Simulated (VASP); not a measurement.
# TaGe3Pt2 (P4/mmm) in VASP: single point with PBE

Aim: the single point of TaGe3Pt2 with PBE.

Everything below comes from runs of VASP 6.6.1. Logs are shortened: lines on timing, memory, paths and dates and some standing lists are left out, and cuts for length are marked.

### Step 1. The cell of the first run

Symmetry: P4/mmm, No. 123, tetragonal system. Conventional cell: a = 5.279 Å, b = 5.279 Å, c = 4.863 Å, α = 90.00°, β = 90.00°, γ = 90.00°. Within 3.2 Å of Ta (site symmetry 4/mmm) lie 2 Pt at 2.43 Å and 4 Ge at 2.64 Å. Ge (site symmetry mmm) has 2 Ta at 2.64 Å and 6 Ge at 2.64 to 3.73 Å and 8 Pt at 3.59 Å within 3.8 Å. Ge (site symmetry 4/mmm) has 2 Pt at 2.43 Å and 4 Ge at 2.64 Å within 3.2 Å. Pt (site symmetry 4/mmm) has 2 Ge at 2.43 Å within 3.2 Å. Within 3.2 Å of Pt (site symmetry 4/mmm) lie 2 Ta at 2.43 Å.

The cell was generated, and may not be a known phase.

### Step 2. Single point, PBE

INCAR

```
PREC = Accurate
ENCUT = 500
EDIFF = 1E-6
ISMEAR = 0
SIGMA = 0.2
LREAL = False
LASPH = True
NELM = 120
ALGO = Normal
ISIF = 2
LWAVE = False
LCHARG = False
GGA = PE
NBANDS = 46
GGA_COMPAT = False
```

KPOINTS

```
Automatic mesh
0
Gamma
  3 3 4
```

POSCAR

```
TaGe3Pt2
1.0
    5.2789871625      0.0000000000      0.0000000000
    0.0000000000      5.2789871625      0.0000000000
    0.0000000000      0.0000000000      4.8630667570
Ta Ge Pt
1 3 2
Direct
    0.0000000000      0.0000000000      0.5000000000
    0.0000000000      0.5000000000      0.5000000000
    0.5000000000      0.0000000000      0.5000000000
    0.5000000000      0.5000000000      0.5000000000
    0.5000000000      0.5000000000      0.0000000000
    0.0000000000      0.0000000000      0.0000000000
```

Potentials or basis: VASP PAW PBE potentials, release 64 (Ta_pv, Ge_d, Pt).

Command:

```console
$ cat potpaw_PBE.64/Ta_pv/POTCAR potpaw_PBE.64/Ge_d/POTCAR potpaw_PBE.64/Pt/POTCAR > POTCAR
$ mpirun -np 1 vasp_std > vasp.out
```

OUTCAR:

```text
PREC = Accurate
   ENCUT = 500
   EDIFF = 1E-6
   ISMEAR = 0
   LREAL = False
   LASPH = True
   NELM = 120
   ISIF = 2
   GGA = PE

 ion  position               nearest neighbor table
   1  0.000  0.000  0.500-   6 2.43   6 2.43   2 2.64   3 2.64   2 2.64   3 2.64
   2  0.000  0.500  0.500-   1 2.64   4 2.64   1 2.64   4 2.64
   3  0.500  0.000  0.500-   1 2.64   4 2.64   4 2.64   1 2.64
   4  0.500  0.500  0.500-   5 2.43   5 2.43   2 2.64   3 2.64   3 2.64   2 2.64
   5  0.500  0.500  0.000-   4 2.43   4 2.43
   6  0.000  0.000  0.000-   1 2.43   1 2.43

  LATTYP: Found a simple tetragonal cell.
 ALAT       =     5.2789871625
 C/A-ratio  =     0.9212120824

  Lattice vectors:

 A1 = (   5.2789871625,   0.0000000000,   0.0000000000)
 A2 = (   0.0000000000,   5.2789871625,   0.0000000000)
 A3 = (   0.0000000000,   0.0000000000,   4.8630667570)

Analysis of symmetry for initial positions (statically):
=====================================================================
 Subroutine PRICEL returns:
 Original cell was already a primitive cell.

 Routine SETGRP: Setting up the symmetry group for a
 simple tetragonal supercell.

 Subroutine GETGRP returns: Found 16 space group operations
 (whereof 16 operations were pure point group operations)
 out of a pool of 16 trial point group operations.

The static configuration has the point symmetry D_4h.

Analysis of symmetry for dynamics (positions and initial velocities):
=====================================================================
 Subroutine PRICEL returns:
 Original cell was already a primitive cell.

 Routine SETGRP: Setting up the symmetry group for a
 simple tetragonal supercell.

 Subroutine GETGRP returns: Found 16 space group operations
 (whereof 16 operations were pure point group operations)
 out of a pool of 16 trial point group operations.

The dynamic configuration has the point symmetry D_4h.

 Subroutine INISYM returns: Found 16 space group operations
 (whereof 16 operations are pure point group operations),
 and found     1 'primitive' translations

----------------------------------------------------------------------------------------

                                     Primitive cell

  volume of cell :     135.5225

  direct lattice vectors                    reciprocal lattice vectors
     5.278987162  0.000000000  0.000000000     0.189430277  0.000000000  0.000000000
     0.000000000  5.278987162  0.000000000     0.000000000  0.189430277  0.000000000
     0.000000000  0.000000000  4.863066757     0.000000000  0.000000000  0.205631559

  length of vectors
     5.278987162  5.278987162  4.863066757     0.189430277  0.189430277  0.205631559

  position of ions in fractional coordinates (direct lattice)
     0.000000000  0.000000000  0.500000000
     0.000000000  0.500000000  0.500000000
     0.500000000  0.000000000  0.500000000
     0.500000000  0.500000000  0.500000000
     0.500000000  0.500000000  0.000000000
     0.000000000  0.000000000  0.000000000

  ion indices of the primitive-cell ions
   primitive index   ion index
                 1           1
                 2           2
                 3           3
                 4           4
                 5           5
                 6           6

----------------------------------------------------------------------------------------

 KPOINTS: Automatic mesh

Automatic generation of k-mesh.
 Grid dimensions read from file:
 generate k-points for:    3    3    4

 Generating k-lattice:

  Cartesian coordinates                     Fractional coordinates (reciprocal lattice)
     0.063143426  0.000000000  0.000000000     0.333333333  0.000000000  0.000000000
     0.000000000  0.063143426  0.000000000     0.000000000  0.333333333  0.000000000
     0.000000000  0.000000000  0.051407890     0.000000000  0.000000000  0.250000000

  Length of vectors
     0.063143426  0.063143426  0.051407890

  Shift w.r.t. Gamma in fractional coordinates (k-lattice)
     0.000000000  0.000000000  0.000000000

 Subroutine IBZKPT returns following result:
 ===========================================

 Found      9 irreducible k-points:

 Following reciprocal coordinates:
            Coordinates               Weight
  0.000000  0.000000  0.000000      1.000000
  0.333333  0.000000  0.000000      4.000000
  0.333333  0.333333  0.000000      4.000000
  0.000000  0.000000  0.250000      2.000000
  0.333333  0.000000  0.250000      8.000000
  0.333333  0.333333  0.250000      8.000000
  0.000000  0.000000  0.500000      1.000000
  0.333333  0.000000  0.500000      4.000000
  0.333333  0.333333  0.500000      4.000000
   k-points           NKPTS =      9   k-points in BZ     NKDIM =      9   number of bands    NBANDS=     46
   number of dos      NEDOS =    301   number of ions     NIONS =      6
   total plane-waves  NPLWV =  57600
   dimension x,y,z NGX =    40 NGY =   40 NGZ =   36
   dimension x,y,z NGXF=    80 NGYF=   80 NGZF=   72
   ions per type =               1   3   2
   NGX,Y,Z   is equivalent  to a cutoff of  12.60, 12.60, 12.31 a.u.
   NGXF,Y,Z  is equivalent  to a cutoff of  25.19, 25.19, 24.61 a.u.
 SYSTEM =  unknown system
   PREC   = accura    normal or accurate (medium, high low for compatibility)
   ISTART =      0    job   : 0-new  1-cont  2-samecut
   ICHARG =      2    charge: 1-file 2-atom 10-const
   ISPIN  =      1    spin polarized calculation?
   LNONCOLLINEAR =      F non collinear calculations
   LSORBIT =      F    spin-orbit coupling
   LASPH  =      T    aspherical Exc in radial PAW
   ENCUT  =  500.0 eV  36.75 Ry    6.06 a.u.   9.62  9.62  8.87*2*pi/ulx,y,z
   NELM   =    120;   NELMIN=  2; NELMDL= -5     # of ELM steps
   EDIFF  = 0.1E-05   stopping-criterion for ELM
   LREAL  =      F    real-space projection
   EDIFFG = 0.1E-04   stopping-criterion for IOM
   NSW    =      0    number of steps for IOM
   IBRION =     -1    ionic relax: 0-MD 1-quasi-New 2-CG
   NFREE  =      0    steps in history (QN), initial steepest desc. (CG)
   ISIF   =      2    stress and relaxation
   ISYM   =      2    0-nonsym 1-usesym 2-fastsym
   POTIM  = 0.5000    time-step for ionic-motion
   TEBEG  =    0.0;   TEEND  =   0.0 temperature during run
   PSTRESS=    0.0 pullay stress
   NELECT =      73.0000    total number of electrons
   NUPDOWN=      -1.0000    fix difference up-down
   EMIN   =  10.00;   EMAX   =-10.00  energy-range for DOS
   EFERMI =   0.00;   METHOD = LEGACY
   ISMEAR =     0;   SIGMA  =   0.20  broadening in eV -4-tet -1-fermi 0-gaus
   EFERMI_NEDOS =   21; number of points for ismear=-14 and -15
   IALGO  =     38    algorithm
   IMIX   =      4    mixing-type and parameters
     AMIX     =   0.40;   BMIX     =  1.00
     AMIX_MAG =   1.60;   BMIX_MAG =  1.00
  volume/ion in A,a.u.               =      22.59       152.43
  Fermi-wavevector in a.u.,A,eV,Ry     =   1.332024  2.517160 24.140644  1.774287
  Thomas-Fermi vector in A             =   2.460990
   LORBIT       =      0    0 simple, 1 ext, 2 COOP (PROOUT), +10 PAW based schemes
   GGA     = PE    functional components
   LHFCALC =     F    Hartree Fock is set to
   AEXX    =    0.0000 exact exchange contribution
   IVDW    =     0    specifies the selected vdW correction
   LEPSILON=     F    determine dielectric tensor
   LRPA    =     F    only Hartree local field effects (RPA)
 non-spin polarized calculation
 Gauss-broadening in eV      SIGMA  =   0.20
  energy-cutoff  :      500.00
  volume of cell :      135.52
 maximum number of plane-waves:      3482
 NGX is ok and might be reduce to    40

 number of electron      72.9999983 magnetization

 Free energy of the ion-electron system (eV)
  ---------------------------------------------------
  ext. energy  EPLUGINS =         0.00000000
  ---------------------------------------------------
  free energy    TOTEN  =       -32.99508257 eV

  energy without entropy =      -32.84590967  energy(sigma->0) =      -32.92049612

 E-fermi :   4.6592     XC(G=0): -10.5751

 val. band max:        4.6436948569   @ k =   0.3333   0.3333   0.5000
 cond. band min:       4.6830094099   @ k =   0.3333   0.0000   0.0000
 fundamental gap:      0.0393145531
 Fermi energy:         4.6592083486

 k-point     1 :       0.0000    0.0000    0.0000
  band No.  band energies     occupation
      1     -29.9152      2.00000
      2     -29.8466      2.00000
      3     -29.8466      2.00000
      4     -20.1303      2.00000
      5     -20.0346      2.00000
      6     -19.9901      2.00000
[... 38 lines left out ...]
     45       8.6476      0.00000
     46       9.9446      0.00000

 k-point     2 :       0.3333    0.0000    0.0000
  band No.  band energies     occupation
      1     -29.9153      2.00000
      2     -29.8520      2.00000
      3     -29.8467      2.00000
      4     -20.1044      2.00000
      5     -20.0122      2.00000
      6     -19.9900      2.00000
[... 38 lines left out ...]
     45       9.8699      0.00000
     46      10.7486      0.00000

 k-point     3 :       0.3333    0.3333    0.0000
  band No.  band energies     occupation
      1     -29.9154      2.00000
      2     -29.8521      2.00000
      3     -29.8521      2.00000
      4     -20.0587      2.00000
      5     -20.0066      2.00000
      6     -19.9822      2.00000
[... 38 lines left out ...]
     45       9.1443      0.00000
     46       9.4284      0.00000

 k-point     4 :       0.0000    0.0000    0.2500
  band No.  band energies     occupation
      1     -29.9580      2.00000
      2     -29.8476      2.00000
      3     -29.8476      2.00000
      4     -20.1303      2.00000
      5     -20.0334      2.00000
      6     -19.9900      2.00000
[... 38 lines left out ...]
     45       9.3579      0.00000
     46       9.5542      0.00000

 k-point     5 :       0.3333    0.0000    0.2500
  band No.  band energies     occupation
      1     -29.9582      2.00000
      2     -29.8530      2.00000
      3     -29.8477      2.00000
      4     -20.1043      2.00000
      5     -20.0115      2.00000
      6     -19.9899      2.00000
[... 38 lines left out ...]
     45       9.5307      0.00000
     46       9.9406      0.00000

 k-point     6 :       0.3333    0.3333    0.2500
  band No.  band energies     occupation
      1     -29.9583      2.00000
      2     -29.8531      2.00000
      3     -29.8531      2.00000
      4     -20.0586      2.00000
      5     -20.0061      2.00000
      6     -19.9822      2.00000
[... 38 lines left out ...]
     45       9.5267      0.00000
     46       9.7990      0.00000

 k-point     7 :       0.0000    0.0000    0.5000
  band No.  band energies     occupation
      1     -30.0006      2.00000
      2     -29.8486      2.00000
      3     -29.8486      2.00000
      4     -20.1302      2.00000
      5     -20.0322      2.00000
      6     -19.9899      2.00000
[... 38 lines left out ...]
     45       8.6895      0.00000
     46       8.7739      0.00000

 k-point     8 :       0.3333    0.0000    0.5000
  band No.  band energies     occupation
      1     -30.0007      2.00000
      2     -29.8540      2.00000
      3     -29.8487      2.00000
      4     -20.1041      2.00000
      5     -20.0109      2.00000
      6     -19.9898      2.00000
[... 38 lines left out ...]
     45       8.9288      0.00000
     46      10.5461      0.00000

 k-point     9 :       0.3333    0.3333    0.5000
  band No.  band energies     occupation
      1     -30.0008      2.00000
      2     -29.8541      2.00000
      3     -29.8541      2.00000
      4     -20.0585      2.00000
      5     -20.0056      2.00000
      6     -19.9823      2.00000
[... 38 lines left out ...]
     45      10.4662      0.00000
     46      10.8281      0.00000

------------------------ aborting loop because EDIFF is reached ----------------------------------------

  FORCE on cell =-STRESS in cart. coord.  units (eV):
  Direction    XX          YY          ZZ          XY          YZ          ZX
  --------------------------------------------------------------------------------------
  -------------------------------------------------------------------------------------
  Total        0.2277991      0.2277991      0.9528377      0.0000000     -0.0000000      0.0000000
  in kB        2.6930912      2.6930912     11.2646600      0.0000000     -0.0000000      0.0000000
  external PRESSURE =       5.5502808 kB  Pullay stress =       0.0000000 kB

 VOLUME and BASIS-vectors are now :
 -----------------------------------------------------------------------------
  energy-cutoff  :      500.00
  volume of cell :      135.52
      direct lattice vectors                 reciprocal lattice vectors
     5.278987162  0.000000000  0.000000000     0.189430277  0.000000000  0.000000000
     0.000000000  5.278987162  0.000000000     0.000000000  0.189430277  0.000000000
     0.000000000  0.000000000  4.863066757     0.000000000  0.000000000  0.205631559

 POSITION                                       TOTAL-FORCE (eV/Angst)
 -----------------------------------------------------------------------------------
      0.00000      0.00000      2.43153         0.000000      0.000000      0.000000
      0.00000      2.63949      2.43153         0.000000      0.000000      0.000000
      2.63949      0.00000      2.43153         0.000000      0.000000      0.000000
      2.63949      2.63949      2.43153         0.000000      0.000000      0.000000
      2.63949      2.63949      0.00000         0.000000      0.000000      0.000000
      0.00000      0.00000      0.00000         0.000000      0.000000      0.000000
 -----------------------------------------------------------------------------------
    total drift:                               -0.000000      0.000000     -0.000000

  FREE ENERGIE OF THE ION-ELECTRON SYSTEM (eV)
  ---------------------------------------------------
  free  energy   TOTEN  =       -32.9950825688 eV

  energy  without entropy=      -32.8459096733  energy(sigma->0) =      -32.92049612
```

It took 76 s on 1 thread of Intel Xeon 8481C, shared host; peak memory 0.25 GiB.

Results:

* Free energy: -32.9951 eV
* Pressure: 0.6 GPa
* Band gap on the k mesh: zero (an odd number of electrons rules out a gap without spin polarisation)

Levels at points of the mesh, in eV from the Fermi level:
```tsv
k point	band 33	band 34	band 35	band 36	band 37	band 38	band 39	band 40
(0.00, 0.00, 0.00)	-1.10	-0.75	-0.45	0.37	0.40	0.40	1.49	2.29
(0.00, 0.00, 0.50)	-0.80	-0.72	-0.48	-0.48	-0.13	-0.05	0.80	1.28
```

Caveat: the k points lie up to 0.40 Å⁻¹ apart, too coarse for converged energies and pressures of a metal; spin-orbit coupling is left out, which moves the levels of the heavy elements; an odd number of electrons without spin polarisation forces a metal; a magnetic or distorted state may lie lower.

The gap in the log of VASP goes by the Fermi energy; the results here count the filled bands.